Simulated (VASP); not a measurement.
Here is a VASP 6.6.1 calculation.

File INCAR:

```
ALGO     = Normal         # electronic algorithm
EDIFF    = 1E-6           # SCF threshold, eV
ENCUT    = 500            # plane-wave cutoff, eV
GGA      = PS             # functional
GGA_COMPAT= F            
ISIF     = 2              # what is computed and relaxed
ISMEAR   = 0              # smearing method
LASPH    = T              # aspherical terms in the spheres
LCHARG   = F              # write CHGCAR
LREAL    = F              # projectors in reciprocal space
LWAVE    = F              # write WAVECAR
NBANDS   = 15             # bands
NELM     = 120            # most SCF steps
PREC     = Accurate       # precision mode
SIGMA    = 0.01           # smearing width, eV
```

The input KPOINTS:

```
k-points
0
Gamma
  6 6 6
```

The input POSCAR:

```
KCl
1.0
    3.0588520295      3.0588520295      0.0000000000
   -3.0588520295      3.0588520295      0.0000000000
    0.0000000000      3.0588520295      3.1398058424
K Cl
1 1
Direct
    0.0000000000      0.0000000000      0.0000000000
    0.5000000000      0.5000000000      0.0000000000
```

Potentials or basis: VASP PAW PBE potentials, release 64 (K_sv, Cl).

Run with:

```bash
$ cat potpaw_PBE.64/K_sv/POTCAR potpaw_PBE.64/Cl/POTCAR > POTCAR
$ mpirun -np 1 vasp_std > vasp.out
```

Q: Estimate the band gap on the k mesh.

A: 5.20 eV.

Q: Estimate the pressure.

A: 0.8 GPa.

Stress tensor (GPa, compression positive):
```
1.18 0.00 0.00
0.00 1.18 0.00
0.00 0.00 0.04
```

Caveat: the cell differs from its parent crystal (in-plane strain -0.02, then relaxed in part); the PAW data sets were made with another functional, which shifts forces and pressure a little.

Time and hardware: the PBEsol single point behind this (2 atoms in its input) needed 31 s of wall time on one MPI rank of AMD EPYC 7R13. The host was shared, so the time is rough.
